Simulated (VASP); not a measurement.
# TiO2 (P4_2/mnm) in VASP: a series of runs, part 2 of 2

VASP 6.6.1. Earlier steps stand in the parts before.

**3. Single point, r2SCAN**

This run uses another cell than the first one, of 9.67 Å³/atom.

Contents of POSCAR:

```
TiO2
1.0
    4.4657400673      0.0000000000      0.0000000000
    0.0000000000      4.4657400673      0.0000000000
    0.0000000000      0.0000000000      2.9097386471
Ti O
2 4
Direct
    0.5000000000      0.5000000000      0.0000000000
    0.0000000000      0.0000000000      0.5000000000
    0.6973412390      0.6973412390      0.5000000000
    0.8026587610      0.1973412390      0.0000000000
    0.1973412390      0.8026587610      0.0000000000
    0.3026587610      0.3026587610      0.5000000000
```

Contents of INCAR.step1:

```
  ALGO = Normal
  EDIFF = 1E-4
  ENCUT = 520
  GGA = PE
  ISMEAR = 0
  LASPH = True
  LCHARG = False
  LREAL = False
  LWAVE = True
  NBANDS = 33
  NELM = 80
  PREC = Accurate
  SIGMA = 0.02
```

Contents of INCAR.step2:

```
  ALGO = Normal
  EDIFF = 1E-7
  ENCUT = 520
  ISIF = 2
  ISMEAR = 0
  ISTART = 1
  LASPH = True
  LCHARG = False
  LMIXTAU = True
  LREAL = False
  LWAVE = False
  METAGGA = R2SCAN
  NBANDS = 33
  NELM = 80
  PREC = Accurate
  SIGMA = 0.02
```

Contents of KPOINTS:

```
k-points
0
Gamma
  6 6 10
```

Potentials or basis: VASP PAW PBE potentials, release 64 (Ti_sv, O).

Started as:

```console
$ cat potpaw_PBE.64/Ti_sv/POTCAR potpaw_PBE.64/O/POTCAR > POTCAR
$ cp INCAR.step1 INCAR
$ mpirun -np 1 vasp_std > vasp.out
$ cp INCAR.step2 INCAR
$ mpirun -np 1 vasp_std > vasp.out
```

OUTCAR:

```text
EDIFF = 1E-7
   ENCUT = 520
   ISIF = 2
   ISMEAR = 0
   ISTART = 1
   LASPH = True
   LREAL = False
   METAGGA = R2SCAN
   NELM = 80
   PREC = Accurate

 ion  position               nearest neighbor table
   1  0.500  0.500  0.000-   4 1.91   5 1.91   3 1.92   6 1.92   3 1.92   6 1.92
   2  0.000  0.000  0.500-   3 1.91   6 1.91   5 1.92   4 1.92   4 1.92   5 1.92
   3  0.697  0.697  0.500-   2 1.91   1 1.92   1 1.92
   4  0.803  0.197  0.000-   1 1.91   2 1.92   2 1.92
   5  0.197  0.803  0.000-   1 1.91   2 1.92   2 1.92
   6  0.303  0.303  0.500-   2 1.91   1 1.92   1 1.92

  LATTYP: Found a simple tetragonal cell.
 ALAT       =     4.4657400673
 C/A-ratio  =     0.6515691919

  Lattice vectors:

 A1 = (   4.4657400673,   0.0000000000,   0.0000000000)
 A2 = (   0.0000000000,   4.4657400673,   0.0000000000)
 A3 = (   0.0000000000,   0.0000000000,   2.9097386471)

Analysis of symmetry for initial positions (statically):
=====================================================================
 Subroutine PRICEL returns:
 Original cell was already a primitive cell.

 Routine SETGRP: Setting up the symmetry group for a
 simple tetragonal supercell.

 Subroutine GETGRP returns: Found 16 space group operations
 (whereof  8 operations were pure point group operations)
 out of a pool of 16 trial point group operations.

The static configuration has the point symmetry D_2h.
 The point group associated with its full space group is D_4h.

Analysis of symmetry for dynamics (positions and initial velocities):
=====================================================================
 Subroutine PRICEL returns:
 Original cell was already a primitive cell.

 Routine SETGRP: Setting up the symmetry group for a
 simple tetragonal supercell.

 Subroutine GETGRP returns: Found 16 space group operations
 (whereof  8 operations were pure point group operations)
 out of a pool of 16 trial point group operations.

The dynamic configuration has the point symmetry D_2h.
 The point group associated with its full space group is D_4h.

 Subroutine INISYM returns: Found 16 space group operations
 (whereof  8 operations are pure point group operations),
 and found     1 'primitive' translations

----------------------------------------------------------------------------------------

                                     Primitive cell

  volume of cell :      58.0284

  direct lattice vectors                    reciprocal lattice vectors
     4.465740067  0.000000000  0.000000000     0.223927050  0.000000000  0.000000000
     0.000000000  4.465740067  0.000000000     0.000000000  0.223927050  0.000000000
     0.000000000  0.000000000  2.909738647     0.000000000  0.000000000  0.343673478

  length of vectors
     4.465740067  4.465740067  2.909738647     0.223927050  0.223927050  0.343673478

  position of ions in fractional coordinates (direct lattice)
     0.500000000  0.500000000  0.000000000
     0.000000000  0.000000000  0.500000000
     0.697341239  0.697341239  0.500000000
     0.802658761  0.197341239  0.000000000
     0.197341239  0.802658761  0.000000000
     0.302658761  0.302658761  0.500000000

  ion indices of the primitive-cell ions
   primitive index   ion index
                 1           1
                 2           2
[... 26 lines left out ...]
 Subroutine IBZKPT returns following result:
 ===========================================

 Found     60 irreducible k-points:

 Following reciprocal coordinates:
            Coordinates               Weight
  0.000000  0.000000  0.000000      1.000000
  0.166667  0.000000  0.000000      4.000000
  0.333333  0.000000  0.000000      4.000000
  0.500000  0.000000  0.000000      2.000000
  0.166667  0.166667  0.000000      4.000000
  0.333333  0.166667  0.000000      8.000000
[... 16 lines left out ...]
  0.333333  0.000000  0.200000      8.000000
  0.500000  0.000000  0.200000      4.000000
 [... further k-points ...]
   k-points           NKPTS =     60   k-points in BZ     NKDIM =     60   number of bands    NBANDS=     33
   number of dos      NEDOS =    301   number of ions     NIONS =      6
   total plane-waves  NPLWV =  31104
   dimension x,y,z NGX =    36 NGY =   36 NGZ =   24
   dimension x,y,z NGXF=    72 NGYF=   72 NGZF=   48
   ions per type =               2   4
   NGX,Y,Z   is equivalent  to a cutoff of  13.40, 13.40, 13.71 a.u.
   NGXF,Y,Z  is equivalent  to a cutoff of  26.80, 26.80, 27.42 a.u.
 SYSTEM =  unknown system
   PREC   = accura    normal or accurate (medium, high low for compatibility)
   ISTART =      1    job   : 0-new  1-cont  2-samecut
   ICHARG =      0    charge: 1-file 2-atom 10-const
   ISPIN  =      1    spin polarized calculation?
   LNONCOLLINEAR =      F non collinear calculations
   LSORBIT =      F    spin-orbit coupling
   LASPH  =      T    aspherical Exc in radial PAW
   ENCUT  =  520.0 eV  38.22 Ry    6.18 a.u.   8.30  8.30  5.41*2*pi/ulx,y,z
   NELM   =     80;   NELMIN=  2; NELMDL=  0     # of ELM steps
   EDIFF  = 0.1E-06   stopping-criterion for ELM
   LREAL  =      F    real-space projection
   EDIFFG = 0.1E-05   stopping-criterion for IOM
   NSW    =      0    number of steps for IOM
   IBRION =     -1    ionic relax: 0-MD 1-quasi-New 2-CG
   NFREE  =      0    steps in history (QN), initial steepest desc. (CG)
   ISIF   =      2    stress and relaxation
   ISYM   =      2    0-nonsym 1-usesym 2-fastsym
   POTIM  = 0.5000    time-step for ionic-motion
   TEBEG  =    0.0;   TEEND  =   0.0 temperature during run
   PSTRESS=    0.0 pullay stress
   NELECT =      48.0000    total number of electrons
   NUPDOWN=      -1.0000    fix difference up-down
   EMIN   =  10.00;   EMAX   =-10.00  energy-range for DOS
   EFERMI =   0.00;   METHOD = LEGACY
   ISMEAR =     0;   SIGMA  =   0.02  broadening in eV -4-tet -1-fermi 0-gaus
   EFERMI_NEDOS =   21; number of points for ismear=-14 and -15
   IALGO  =     38    algorithm
   IMIX   =      4    mixing-type and parameters
     AMIX     =   0.40;   BMIX     =  1.00
     AMIX_MAG =   1.60;   BMIX_MAG =  1.00
  volume/ion in A,a.u.               =       9.67        65.27
  Fermi-wavevector in a.u.,A,eV,Ry     =   1.536768  2.904070 32.132276  2.361656
  Thomas-Fermi vector in A             =   2.643371
   LORBIT       =      0    0 simple, 1 ext, 2 COOP (PROOUT), +10 PAW based schemes
   METAGGA = R2SCAN    functional components
   LHFCALC =     F    Hartree Fock is set to
   AEXX    =    0.0000 exact exchange contribution
   IVDW    =     0    specifies the selected vdW correction
   LEPSILON=     F    determine dielectric tensor
   LRPA    =     F    only Hartree local field effects (RPA)
 non-spin polarized calculation
 Gauss-broadening in eV      SIGMA  =   0.02
  energy-cutoff  :      520.00
  volume of cell :       58.03
 maximum number of plane-waves:      1584
 NGX is ok and might be reduce to    36

 number of electron      47.9999984 magnetization

 Free energy of the ion-electron system (eV)
  ---------------------------------------------------
  ext. energy  EPLUGINS =         0.00000000
  ---------------------------------------------------
  free energy    TOTEN  =       -69.49608843 eV

  energy without entropy =      -69.49608843  energy(sigma->0) =      -69.49608843

 E-fermi :   5.6566     XC(G=0): -12.5897

 val. band max:        5.3946994667   @ k =   0.0000   0.0000   0.0000
 cond. band min:       7.7316131828   @ k =   0.0000   0.0000   0.0000
 fundamental gap:      2.3369137161
 Fermi energy:         5.6565984053

 k-point     1 :       0.0000    0.0000    0.0000
  band No.  band energies     occupation
      1     -53.5507      2.00000
      2     -53.5234      2.00000
      3     -28.9086      2.00000
      4     -28.9086      2.00000
      5     -28.6675      2.00000
      6     -28.6675      2.00000
[... 853 lines left out ...]
     32      11.5577      0.00000
     33      12.9236      0.00000

 [... further k-points ...]
[... 5 lines left out ...]
  --------------------------------------------------------------------------------------
  -------------------------------------------------------------------------------------
  Total        7.7456330      7.7456330      7.9658292      0.0000000      0.0000000      0.0000000
  in kB      213.8585591    213.8585591    219.9382224      0.0000000      0.0000000      0.0000000
  external PRESSURE =     215.8851135 kB  Pullay stress =       0.0000000 kB

 VOLUME and BASIS-vectors are now :
 -----------------------------------------------------------------------------
  energy-cutoff  :      520.00
  volume of cell :       58.03
      direct lattice vectors                 reciprocal lattice vectors
     4.465740067  0.000000000  0.000000000     0.223927050  0.000000000  0.000000000
     0.000000000  4.465740067  0.000000000     0.000000000  0.223927050  0.000000000
     0.000000000  0.000000000  2.909738647     0.000000000  0.000000000  0.343673478

 POSITION                                       TOTAL-FORCE (eV/Angst)
 -----------------------------------------------------------------------------------
      2.23287      2.23287      0.00000         0.000000      0.000000      0.000000
      0.00000      0.00000      1.45487         0.000000      0.000000      0.000000
      3.11414      3.11414      1.45487         0.018909      0.018909      0.000000
      3.58447      0.88127      0.00000        -0.018909      0.018909      0.000000
      0.88127      3.58447      0.00000         0.018909     -0.018909      0.000000
      1.35160      1.35160      1.45487        -0.018909     -0.018909      0.000000
 -----------------------------------------------------------------------------------
    total drift:                                0.000000      0.000000     -0.000000

  FREE ENERGIE OF THE ION-ELECTRON SYSTEM (eV)
  ---------------------------------------------------
  free  energy   TOTEN  =       -69.4960884340 eV

  energy  without entropy=      -69.4960884340  energy(sigma->0) =      -69.49608843
```

Run time: 22 min. Hardware: 1 thread of AMD EPYC, shared host; peak memory 0.21 GiB.

What came out:

```
Free energy            : -69.4961 eV
Pressure               : 21.6 GPa
Largest force          : 0.027 eV/Å
Band gap on the k mesh : 2.34 eV
```

Forces in eV/Å, atoms in the order of the input:
```
Ti   0.000  0.000  0.000
Ti   0.000  0.000  0.000
O    0.019  0.019  0.000
O   -0.019  0.019  0.000
O    0.019 -0.019  0.000
O   -0.019 -0.019  0.000
```

Caveat: the cell stands under pressure; the PAW data sets were made with another functional, which shifts forces and pressure a little. A k mesh can miss the band edges.
